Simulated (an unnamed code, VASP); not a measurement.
# Two plane-wave programs on Si

Contents of INCAR:

```
ALGO = Normal
EDIFF = 1E-6
ENCUT = 520
GGA = PE
ISIF = 2
ISMEAR = 0
IVDW = 12
LASPH = T
LCHARG = F
LREAL = F
LWAVE = F
NBANDS = 11
NELM = 80
PREC = Accurate
SIGMA = 0.15
```

KPOINTS

```
k-points
0
Gamma
  21 21 10
```

The input POSCAR:

```
Si
1.0
    2.6655775094      0.0000000000      0.0000000000
   -1.3327887547      2.3084578389      0.0000000000
    0.0000000000      0.0000000000      4.5062692700
Si
2
Direct
    0.1558089210      0.5367097773      0.2500000000
    0.6666666667      0.3333333333      0.7500000000
```

Input for the unnamed code:

```yaml
crystal:
  lattice:
    - [2.6655775094, 0.0, 0.0]
    - [-1.3327887547, 2.3084578389, 0.0]
    - [0.0, 0.0, 4.50626927]
  atoms:
    - { symbol: Si, position: [0.155808921, 0.5367097773, 0.25] }
    - { symbol: Si, position: [0.6666666667, 0.3333333333, 0.75] }
basis:
  ecutwfc: 420
kpoints:
  mp_grid: { grid: [21, 21, 10] }
hamiltonian:
  xc: pbe
  dispersion: d3bj
scf:
  occupations: { method: gaussian, width: 0.15 }
output:
  forces: true
  stress: true
  eigenvalues: true
```

Alike in both runs: task single point; functional PBE; dispersion D3(BJ); k mesh 21 × 21 × 10; occupations gaussian, width 0.15 eV; no spin polarisation.

|  | VASP | unnamed code |
| --- | --- | --- |
| version | VASP 6.6.1 | unnamed code |
| potentials or method | VASP PAW PBE potentials, release 64 (Si) | scalar-relativistic, plane waves, PAW |
| plane-wave cutoff (eV) | 520 | 420 |
| valence electrons in the cell | 8 | 8 |

|  | VASP | unnamed code | unnamed code less VASP |
| --- | --- | --- | --- |
| gap on the k mesh at the Fermi level (eV) | none | none | - |
| pressure (GPa) | -0.6 | -0.5 | +0.05 |
| traceless stress, the component that is largest in VASP (GPa) | 2.28 | 2.29 | +0.007 |
| rms of the force components (eV/Å) | 0.133 | 0.131 | -0.0016 |

Atom by atom the forces differ by 0.002 eV/Å (rms over components). A gap of «none» marks a metal or a gap that the smearing closes.
